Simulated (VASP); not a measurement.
# RbLaSn3 (Cmmm) in VASP: single point with PBE

Aim: the single point of RbLaSn3 with PBE.

Program: VASP 6.6.1. These are calculated values, not measurements. Logs are shortened: lines on timing, memory, paths and dates and some standing lists are left out, and cuts for length are marked.

**1. The cell of the first run**

Symmetry: Cmmm, No. 65, orthorhombic system. The conventional cell has a = 6.949 Å, b = 8.979 Å, c = 6.326 Å, α = 90.00°, β = 90.00°, γ = 90.00°. Within 4.5 Å of Rb (site symmetry mmm) lie 6 Sn at 3.16 to 4.35 Å and 4 La at 3.47 to 4.49 Å. La (site symmetry mmm) has 4 Rb at 3.47 to 4.49 Å and 8 Sn at 3.50 to 4.70 Å within 4.7 Å. Sn (site symmetry m2m) has 6 Sn at 2.99 to 3.79 Å and 2 La at 3.50 Å within 3.9 Å. Within 3.9 Å of Sn (site symmetry mmm) lie 6 Sn at 2.99 to 3.79 Å and 2 Rb at 3.16 Å.

The cell was generated, and may not be a known phase.

**2. Single point, PBE**

The input, INCAR:

```
SYSTEM = RbLaSn3
PREC = Accurate
ENCUT = 500
EDIFF = 1E-6
ISMEAR = 0
SIGMA = 0.2
LREAL = .False.
LASPH = .True.
NELM = 200
ALGO = Normal
ISIF = 2
LWAVE = .False.
LCHARG = .True.
GGA = PE
LELF = .True.
LVHAR = .True.
NBANDS = 39
GGA_COMPAT = .False.
LMAXMIX = 6
```

The input, KPOINTS:

```
regular mesh
0
Gamma
  3 3 3
  0 0 0
```

The input, POSCAR:

```
RbLaSn3
1.0
    4.4893420443     -3.4743202113      0.0000000000
    4.4893420443      3.4743202113      0.0000000000
    0.0000000000      0.0000000000      6.3255332075
Rb La Sn
1 1 3
Direct
    0.0000000000      0.0000000000      0.5000000000
    0.5000000000      0.5000000000      0.5000000000
    0.3326158927      0.3326158927      0.0000000000
    0.6673841073      0.6673841073      0.0000000000
    0.0000000000      0.0000000000      0.0000000000
```

Potentials or basis: VASP PAW PBE potentials, release 64 (Rb_sv, La, Sn_d).

Started as:

```console
> cat potpaw_PBE.64/Rb_sv/POTCAR potpaw_PBE.64/La/POTCAR potpaw_PBE.64/Sn_d/POTCAR > POTCAR
> mpirun -np 1 vasp_std > vasp.out
```

OUTCAR:

```text
SYSTEM = RbLaSn3
   PREC = Accurate
   ENCUT = 500
   EDIFF = 1E-6
   ISMEAR = 0
   LREAL = .False.
   LASPH = .True.
   NELM = 200
   ISIF = 2
   GGA = PE

 ion  position               nearest neighbor table
   1  0.000  0.000  0.500-   5 3.16   5 3.16   2 3.47   2 3.47   4 4.35   4 4.35   3 4.35   3 4.35
                             2 4.49   2 4.49
   2  0.500  0.500  0.500-   1 3.47   1 3.47   3 3.50   4 3.50   3 3.50   4 3.50   1 4.49   1 4.49

   3  0.333  0.333  0.000-   5 2.99   4 3.01   2 3.50   2 3.50   1 4.35   1 4.35
   4  0.667  0.667  0.000-   5 2.99   3 3.01   2 3.50   2 3.50   1 4.35   1 4.35
   5  0.000  0.000  0.000-   3 2.99   4 2.99   1 3.16   1 3.16

  LATTYP: Found a base centered orthorhombic cell.
 ALAT       =     6.9486404226
 B/A-ratio  =     1.2921497649
 C/A-ratio  =     0.9103267435

  Lattice vectors:

 A1 = (  -4.4893420443,  -3.4743202113,   0.0000000000)
 A2 = (   4.4893420443,  -3.4743202113,   0.0000000000)
 A3 = (   0.0000000000,   0.0000000000,   6.3255332075)

Analysis of symmetry for initial positions (statically):
=====================================================================
 Subroutine PRICEL returns:
 Original cell was already a primitive cell.

 Routine SETGRP: Setting up the symmetry group for a
 base centered orthorhombic supercell.

 Subroutine GETGRP returns: Found  8 space group operations
 (whereof  8 operations were pure point group operations)
 out of a pool of  8 trial point group operations.

The static configuration has the point symmetry D_2h.

Analysis of symmetry for dynamics (positions and initial velocities):
=====================================================================
 Subroutine PRICEL returns:
 Original cell was already a primitive cell.

 Routine SETGRP: Setting up the symmetry group for a
 base centered orthorhombic supercell.

 Subroutine GETGRP returns: Found  8 space group operations
 (whereof  8 operations were pure point group operations)
 out of a pool of  8 trial point group operations.

The dynamic configuration has the point symmetry D_2h.

 Subroutine INISYM returns: Found  8 space group operations
 (whereof  8 operations are pure point group operations),
 and found     1 'primitive' translations

----------------------------------------------------------------------------------------

                                     Primitive cell

  volume of cell :     197.3239

  direct lattice vectors                    reciprocal lattice vectors
     4.489342044 -3.474320211  0.000000000     0.111374895 -0.143913045  0.000000000
     4.489342044  3.474320211  0.000000000     0.111374895  0.143913045  0.000000000
     0.000000000  0.000000000  6.325533208     0.000000000  0.000000000  0.158089440

  length of vectors
     5.676714976  5.676714976  6.325533208     0.181976185  0.181976185  0.158089440

  position of ions in fractional coordinates (direct lattice)
     0.000000000  0.000000000  0.500000000
     0.500000000  0.500000000  0.500000000
     0.332615893  0.332615893  0.000000000
     0.667384107  0.667384107  0.000000000
     0.000000000  0.000000000  0.000000000

  ion indices of the primitive-cell ions
   primitive index   ion index
                 1           1
                 2           2
                 3           3
                 4           4
                 5           5

----------------------------------------------------------------------------------------

 KPOINTS: regular mesh

Automatic generation of k-mesh.
 Grid dimensions read from file:
 generate k-points for:    3    3    3

 Generating k-lattice:

  Cartesian coordinates                     Fractional coordinates (reciprocal lattice)
     0.037124965 -0.047971015  0.000000000     0.333333333 -0.000000000  0.000000000
     0.037124965  0.047971015  0.000000000    -0.000000000  0.333333333  0.000000000
     0.000000000  0.000000000  0.052696480     0.000000000  0.000000000  0.333333333

  Length of vectors
     0.060658728  0.060658728  0.052696480

  Shift w.r.t. Gamma in fractional coordinates (k-lattice)
     0.000000000  0.000000000  0.000000000

 Subroutine IBZKPT returns following result:
 ===========================================

 Found      8 irreducible k-points:

 Following reciprocal coordinates:
            Coordinates               Weight
  0.000000  0.000000  0.000000      1.000000
  0.333333  0.000000  0.000000      4.000000
  0.333333  0.333333  0.000000      2.000000
 -0.333333  0.333333  0.000000      2.000000
  0.000000  0.000000  0.333333      2.000000
  0.333333  0.000000  0.333333      8.000000
  0.333333  0.333333  0.333333      4.000000
 -0.333333  0.333333  0.333333      4.000000
   k-points           NKPTS =      8   k-points in BZ     NKDIM =      8   number of bands    NBANDS=     39
   number of dos      NEDOS =    301   number of ions     NIONS =      5
   total plane-waves  NPLWV =  84672
   dimension x,y,z NGX =    42 NGY =   42 NGZ =   48
   dimension x,y,z NGXF=    84 NGYF=   84 NGZF=   96
   ions per type =               1   1   3
   NGX,Y,Z   is equivalent  to a cutoff of  12.30, 12.30, 12.62 a.u.
   NGXF,Y,Z  is equivalent  to a cutoff of  24.60, 24.60, 25.23 a.u.
 SYSTEM =  RbLaSn3
   PREC   = accura    normal or accurate (medium, high low for compatibility)
   ISTART =      0    job   : 0-new  1-cont  2-samecut
   ICHARG =      2    charge: 1-file 2-atom 10-const
   ISPIN  =      1    spin polarized calculation?
   LNONCOLLINEAR =      F non collinear calculations
   LSORBIT =      F    spin-orbit coupling
   LASPH  =      T    aspherical Exc in radial PAW
   ENCUT  =  500.0 eV  36.75 Ry    6.06 a.u.  10.35 10.35 11.53*2*pi/ulx,y,z
   NELM   =    200;   NELMIN=  2; NELMDL= -5     # of ELM steps
   EDIFF  = 0.1E-05   stopping-criterion for ELM
   LREAL  =      F    real-space projection
   EDIFFG = 0.1E-04   stopping-criterion for IOM
   NSW    =      0    number of steps for IOM
   IBRION =     -1    ionic relax: 0-MD 1-quasi-New 2-CG
   NFREE  =      0    steps in history (QN), initial steepest desc. (CG)
   ISIF   =      2    stress and relaxation
   ISYM   =      2    0-nonsym 1-usesym 2-fastsym
   POTIM  = 0.5000    time-step for ionic-motion
   TEBEG  =    0.0;   TEEND  =   0.0 temperature during run
   PSTRESS=    0.0 pullay stress
   NELECT =      62.0000    total number of electrons
   NUPDOWN=      -1.0000    fix difference up-down
   EMIN   =  10.00;   EMAX   =-10.00  energy-range for DOS
   EFERMI =   0.00;   METHOD = LEGACY
   ISMEAR =     0;   SIGMA  =   0.20  broadening in eV -4-tet -1-fermi 0-gaus
   EFERMI_NEDOS =   21; number of points for ismear=-14 and -15
   IALGO  =     38    algorithm
   IMIX   =      4    mixing-type and parameters
     AMIX     =   0.40;   BMIX     =  1.00
     AMIX_MAG =   1.60;   BMIX_MAG =  1.00
  volume/ion in A,a.u.               =      39.46       266.32
  Fermi-wavevector in a.u.,A,eV,Ry     =   1.112958  2.103186 16.853208  1.238676
  Thomas-Fermi vector in A             =   2.249538
   LORBIT       =      0    0 simple, 1 ext, 2 COOP (PROOUT), +10 PAW based schemes
   GGA     = PE    functional components
   LHFCALC =     F    Hartree Fock is set to
   AEXX    =    0.0000 exact exchange contribution
   IVDW    =     0    specifies the selected vdW correction
   LEPSILON=     F    determine dielectric tensor
   LRPA    =     F    only Hartree local field effects (RPA)
 non-spin polarized calculation
 Gauss-broadening in eV      SIGMA  =   0.20
  energy-cutoff  :      500.00
  volume of cell :      197.32
 maximum number of plane-waves:      5029
 NGX is ok and might be reduce to    42

 number of electron      61.9999989 magnetization

 Free energy of the ion-electron system (eV)
  ---------------------------------------------------
  ext. energy  EPLUGINS =         0.00000000
  ---------------------------------------------------
  free energy    TOTEN  =       -15.56693243 eV

  energy without entropy =      -15.43512899  energy(sigma->0) =      -15.50103071

 E-fermi :   4.7498     XC(G=0):  -8.5540

 val. band max:        4.6655707983   @ k =  -0.3333   0.3333   0.3333
 cond. band min:       4.7547451069   @ k =  -0.3333   0.3333   0.3333
 fundamental gap:      0.0891743087
 Fermi energy:         4.7497583340

 k-point     1 :       0.0000    0.0000    0.0000
  band No.  band energies     occupation
      1     -29.2510      2.00000
      2     -23.4802      2.00000
      3     -16.9246      2.00000
      4     -16.8866      2.00000
      5     -16.8862      2.00000
      6     -16.8398      2.00000
[... 31 lines left out ...]
     38       5.4841      0.00000
     39       5.5051      0.00000

 k-point     2 :       0.3333    0.0000    0.0000
  band No.  band energies     occupation
      1     -29.2506      2.00000
      2     -23.4821      2.00000
      3     -16.9184      2.00000
      4     -16.8867      2.00000
      5     -16.8727      2.00000
      6     -16.8406      2.00000
[... 31 lines left out ...]
     38       5.5620      0.00000
     39       5.6722      0.00000

 k-point     3 :       0.3333    0.3333    0.0000
  band No.  band energies     occupation
      1     -29.2507      2.00000
      2     -23.4800      2.00000
      3     -16.9200      2.00000
      4     -16.8870      2.00000
      5     -16.8713      2.00000
      6     -16.8405      2.00000
[... 31 lines left out ...]
     38       5.6018      0.00000
     39       5.6599      0.00000

 k-point     4 :      -0.3333    0.3333    0.0000
  band No.  band energies     occupation
      1     -29.2505      2.00000
      2     -23.4820      2.00000
      3     -16.9281      2.00000
      4     -16.8869      2.00000
      5     -16.8834      2.00000
      6     -16.8396      2.00000
[... 31 lines left out ...]
     38       5.5920      0.00000
     39       5.5991      0.00000

 k-point     5 :       0.0000    0.0000    0.3333
  band No.  band energies     occupation
      1     -29.2509      2.00000
      2     -23.4788      2.00000
      3     -16.9306      2.00000
      4     -16.8870      2.00000
      5     -16.8868      2.00000
      6     -16.8399      2.00000
[... 31 lines left out ...]
     38       5.4874      0.00000
     39       5.5639      0.00000

 k-point     6 :       0.3333    0.0000    0.3333
  band No.  band energies     occupation
      1     -29.2505      2.00000
      2     -23.4806      2.00000
      3     -16.9252      2.00000
      4     -16.8869      2.00000
      5     -16.8729      2.00000
      6     -16.8407      2.00000
[... 31 lines left out ...]
     38       5.6069      0.00000
     39       5.6313      0.00000

 k-point     7 :       0.3333    0.3333    0.3333
  band No.  band energies     occupation
      1     -29.2506      2.00000
      2     -23.4786      2.00000
      3     -16.9267      2.00000
      4     -16.8872      2.00000
      5     -16.8715      2.00000
      6     -16.8406      2.00000
[... 31 lines left out ...]
     38       5.5622      0.00000
     39       5.6176      0.00000

 k-point     8 :      -0.3333    0.3333    0.3333
  band No.  band energies     occupation
      1     -29.2504      2.00000
      2     -23.4805      2.00000
      3     -16.9339      2.00000
      4     -16.8871      2.00000
      5     -16.8844      2.00000
      6     -16.8398      2.00000
[... 31 lines left out ...]
     38       5.5669      0.00000
     39       5.6950      0.00000

------------------------ aborting loop because EDIFF is reached ----------------------------------------

  FORCE on cell =-STRESS in cart. coord.  units (eV):
  Direction    XX          YY          ZZ          XY          YZ          ZX
  --------------------------------------------------------------------------------------
  -------------------------------------------------------------------------------------
  Total        0.5705848     -0.3787708      0.0142421      0.0000000      0.0000000      0.0000000
  in kB        4.6328807     -3.0754406      0.1156395      0.0000000      0.0000000      0.0000000
  external PRESSURE =       0.5576932 kB  Pullay stress =       0.0000000 kB

 VOLUME and BASIS-vectors are now :
 -----------------------------------------------------------------------------
  energy-cutoff  :      500.00
  volume of cell :      197.32
      direct lattice vectors                 reciprocal lattice vectors
     4.489342044 -3.474320211  0.000000000     0.111374895 -0.143913045  0.000000000
     4.489342044  3.474320211  0.000000000     0.111374895  0.143913045  0.000000000
     0.000000000  0.000000000  6.325533208     0.000000000  0.000000000  0.158089440

 POSITION                                       TOTAL-FORCE (eV/Angst)
 -----------------------------------------------------------------------------------
      0.00000      0.00000      3.16277        -0.000000      0.000000      0.000000
      4.48934      0.00000      3.16277        -0.000000     -0.000000      0.000000
      2.98645      0.00000      0.00000        -0.040181      0.000000      0.000000
      5.99223      0.00000      0.00000         0.040181      0.000000     -0.000000
      0.00000      0.00000      0.00000        -0.000000      0.000000      0.000000
 -----------------------------------------------------------------------------------
    total drift:                               -0.000000     -0.000000     -0.000000

  FREE ENERGIE OF THE ION-ELECTRON SYSTEM (eV)
  ---------------------------------------------------
  free  energy   TOTEN  =       -15.5669324318 eV

  energy  without entropy=      -15.4351289945  energy(sigma->0) =      -15.50103071
```

Wall time 82 s (1 thread of Intel Xeon 8481C, shared host); peak memory 0.3 GiB.

Results:

```
Free energy            : -15.5669 eV
Pressure               : 0.1 GPa
Largest force          : 0.040 eV/Å
Band gap on the k mesh : zero (bands 31 and 32 overlap by 0.66 eV)
```

Forces on the atoms (eV/Å):
```
Rb   0.000  0.000  0.000
La   0.000  0.000  0.000
Sn  -0.040  0.000  0.000
Sn   0.040  0.000  0.000
Sn   0.000  0.000  0.000
```

Caveat: the k points lie up to 0.38 Å⁻¹ apart, too coarse for converged energies and pressures of a metal; spin-orbit coupling is left out, which moves the levels of the heavy elements.

The gap in the log of VASP goes by the Fermi energy; the results here count the filled bands.